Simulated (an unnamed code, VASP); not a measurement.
**MgO in VASP and in the unnamed code**

The input POSCAR:

```
MgO
1.0
    0.0000000000      2.1021674158      2.1021674158
    2.0948098299      0.0000000000      2.1021674158
    2.0948098299      2.1021674158      0.0000000000
Mg O
1 1
Direct
    0.0000000000      0.0000000000      0.0000000000
    0.5000000000      0.5000000000      0.5000000000
```

Contents of INCAR.step1:

```
  PREC = Accurate
  ENCUT = 920
  ISMEAR = 0
  SIGMA = 0.01
  LREAL = False
  LASPH = True
  NELM = 120
  NBANDS = 15
  GGA = PE
  ALGO = Normal
  EDIFF = 1E-5
  LWAVE = True
  LCHARG = False
  GGA_COMPAT = False
```

The input INCAR.step2:

```
  PREC = Accurate
  ENCUT = 920
  EDIFF = 1E-6
  ISMEAR = 0
  SIGMA = 0.01
  LREAL = False
  LASPH = True
  NELM = 120
  ALGO = Normal
  ISIF = 2
  LWAVE = False
  LCHARG = False
  METAGGA = R2SCAN
  LMIXTAU = True
  NBANDS = 15
  ISTART = 1
  GGA_COMPAT = False
```

Contents of KPOINTS:

```
regular mesh
0
Gamma
  10 10 10
```

Input for the unnamed code:

```yaml
crystal:
  lattice:
    - [0.0, 2.1021674158, 2.1021674158]
    - [2.0948098299, 0.0, 2.1021674158]
    - [2.0948098299, 2.1021674158, 0.0]
  atoms:
    - { symbol: Mg, position: [0.0, 0.0, 0.0] }
    - { symbol: O, position: [0.5, 0.5, 0.5] }
kpoints:
  mp_grid: { grid: [10, 10, 10] }
  band_path:
    path:
      - [0.0, 0.0, 0.0]
      - [0.5, 0.0, 0.5]
      - [0.625, 0.25, 0.625]
      - [0.375, 0.375, 0.75]
      - [0.5, 0.5, 0.5]
      - [0.5, 0.25, 0.75]
    npoints: 1
hamiltonian:
  xc: r2scan
scf:
  occupations: { method: fixed }
  n_extra_bands: 4
output:
  forces: true
  stress: true
  eigenvalues: true
```

Change from the starting cell: uniaxial_x strain -0.3%.

Alike in both runs: task single point; functional r2SCAN; k mesh 10 × 10 × 10; no spin polarisation.

|  | VASP | unnamed code |
| --- | --- | --- |
| version | VASP 6.6.1 | unnamed code |
| potentials or method | VASP PAW PBE potentials, release 64 (Mg_sv, O) | plane waves, PAW |
| plane-wave cutoff (eV) | 920 | 500 |
| occupations | gaussian, width 0.01 eV | fixed |
| valence electrons in the cell | 16 | 16 |

|  | VASP | unnamed code | unnamed code less VASP |
| --- | --- | --- | --- |
| gap on the k mesh at the Fermi level (eV) | 5.73 | 5.72 | -0.016 |
| pressure (GPa) | 1.1 | 0.6 | -0.49 |
| traceless stress, the component that is largest in VASP (GPa) | 0.55 | 0.52 | -0.028 |

VASP's potentials were made for PBE, not for r2SCAN.

How long it took:

|  | VASP | unnamed code |
| --- | --- | --- |
| wall time | not given | 1.6 s |
| run on | 1 core | 4 threads |
| processor | AMD EPYC 7R43 (Zen 3) | Intel Xeon Platinum 8259CL (Skylake/Cascade Lake) |
| launch command | `mpirun -np 1 vasp_std > vasp.out` | `dft run input.yaml --threads 4 --pin off --max-ram 3686MiB --backend cpu --events-out ev --progress --plain --runs-dir out` |

Each time is that of a single run on a shared host, so it is rough. A time includes anything else that the run computed. The unnamed code was a development build. These times show the scale of the cost.
